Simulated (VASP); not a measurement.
A run of VASP 6.6.1 is set up as follows.

Contents of INCAR:

```
  ALGO = Normal
  DIPOL = 0.5 0.5 0.406
  EDIFF = 1E-6
  ENCUT = 400
  GGA = PS
  GGA_COMPAT = False
  IDIPOL = 3
  ISIF = 2
  ISMEAR = 0
  IVDW = 13
  LASPH = True
  LCHARG = False
  LDIPOL = True
  LREAL = False
  LWAVE = False
  NBANDS = 20
  NELM = 120
  NELMDL = -8
  PREC = Accurate
  SIGMA = 0.04
```

KPOINTS

```
k-points
0
Gamma
  12 12 1
```

File POSCAR:

```
Te2W
1.0
    3.4956906499      0.0000000000      0.0000000000
   -1.7478453250      3.0273569066      0.0000000000
    0.0000000000      0.0000000000     23.2400000000
Te W
2 1
Direct
    0.6666666667      0.3333333333      0.3282002851
    0.6666666667      0.3333333333      0.4837613980
    0.3333333333      0.6666666667      0.4058462433
```

Potentials or basis: VASP PAW PBE potentials, release 64 (Te, W_sv).

The run is started by

```sh
$ cat potpaw_PBE.64/Te/POTCAR potpaw_PBE.64/W_sv/POTCAR > POTCAR
$ mpirun -np 1 vasp_std > vasp.out
```

Task: Predict the dispersion energy per atom.

Result: -0.228 eV.

Task: Estimate the band gap on the k mesh.

Result: 1.19 eV.

Task: Estimate the largest force.

Result: 0.076 eV/Å.

Forces on the atoms (eV/Å):
```
Te   0.000  0.000 -0.062
Te   0.000  0.000 -0.015
W    0.000  0.000  0.076
```

Caveat: the PAW data sets were made with another functional, which shifts forces and pressure a little; spin-orbit coupling is left out, which moves the levels of the heavy elements.

Timing: the PBEsol+D4 single point behind this (3 atoms in its input) took 73 s of wall time on one MPI rank of Intel Xeon (Emerald Rapids). The host was shared with other jobs, which can slow a run.
